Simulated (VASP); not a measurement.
Set up this calculation in VASP 6.6.1, as the native input.

```
Task                   : single point
Functional             : PBE
Potentials or basis    : VASP PAW PBE potentials, release 64 (Co, Si, B)
Cutoff                 : 520 eV
k mesh                 : 1 × 1 × 1
Occupations            : methfessel-paxton, width 0.1 eV
Spin                   : no spin polarisation
Dipole correction      : no
Further INCAR settings : LREAL = Auto; ALGO = Normal; EDIFF = 1e-06; NBANDS = 128
```

The structure of Co12Si24B (a cell with a defect) lies in POSCAR:

```
Co12Si24B
1.0
    0.0000000000      5.3602887400      5.3602887400
    5.3602887400      0.0000000000      5.3602887400
    8.0404331200      8.0404331200      0.0000000000
Co Si B
12 24 1
Direct
    0.0030310867     -0.0107217172      0.0081098243
   -0.0044775573      0.0141744230      0.3399682529
    0.0412473116      0.0012628984      0.6674279134
   -0.0130120789      0.5020750990      0.0073427015
    0.0003172404      0.5042059544      0.3375331228
   -0.0085918879      0.5220015443      0.6671461500
    0.4866527022      0.0051422603     -0.0066423039
    0.5081590997      0.0000305021      0.3314813344
    0.5062906369      0.0125799193      0.6673243742
    0.5024884163      0.4831819937     -0.0020990163
    0.4913646685      0.5143919728      0.3292302119
    0.5050982571      0.4910161798      0.6681103393
    0.3746300055      0.3724381459      0.2476719811
    0.1192755710      0.1305669403      0.0897815440
    0.3591076140      0.3962503893      0.5795909786
    0.1378282096      0.1323374606      0.4189096470
    0.3507649664      0.3726822559      0.9152709052
    0.1313414322      0.1497988334      0.7603298117
    0.3684791241      0.8858592756      0.2468062939
    0.1295572932      0.6186158360      0.0889834527
    0.4008648795      0.8659670636      0.5816561658
    0.1201154511      0.6436034824      0.4173264611
    0.3687726717      0.8533027271      0.9209950371
    0.1254140463      0.6328318612      0.7545446134
    0.8650566648      0.3835846537      0.2535621489
    0.6351820145      0.1184098527      0.0824581201
    0.8811568237      0.3824458158      0.5864992507
    0.6251283583      0.1387398209      0.4156745601
    0.8717023889      0.3695689908      0.9197696678
    0.6998934539      0.1048719626      0.7488877664
    0.8753010757      0.8764789973      0.2549199116
    0.6224738371      0.6305528795      0.0791929353
    0.8827017964      0.8841644042      0.5874129452
    0.6304161331      0.6275918450      0.4172663897
    0.8724072017      0.8670567437      0.9267449140
    0.6254598703      0.6323428950      0.7497609159
    0.4022274927      0.1961335575      0.7878624703
```

One way to write it, as run:

INCAR

```
ALGO = Normal ; EDIFF = 1E-6
ENCUT = 520 ; GGA = PE
GGA_COMPAT = F ; ISIF = 2
ISMEAR = 1 ; LASPH = T
LCHARG = T ; LELF = T
LREAL = Auto ; LVHAR = T
LWAVE = F ; NBANDS = 128
NELM = 120 ; PREC = Accurate
SIGMA = 0.1
```

KPOINTS

```
k-points
0
Gamma
  1 1 1
```

Potentials or basis: VASP PAW PBE potentials, release 64 (Co, Si, B).

Run with:

```console
$ cat potpaw_PBE.64/Co/POTCAR potpaw_PBE.64/Si/POTCAR potpaw_PBE.64/B/POTCAR > POTCAR
$ mpirun -np 1 vasp_gam > vasp.out
```

Results of the run:

The pressure is 1.0 GPa. The largest force is 0.563 eV/Å. The band gap on the k mesh is zero (an odd number of electrons rules out a gap without spin polarisation).

Caveat: the k points lie up to 1.02 Å⁻¹ apart, too coarse for converged energies and pressures of a metal; the run has no spin polarisation.

Run time: 8.2 min on 1 thread of Intel Xeon 8259CL, on a shared host, peak memory 0.59 GiB.
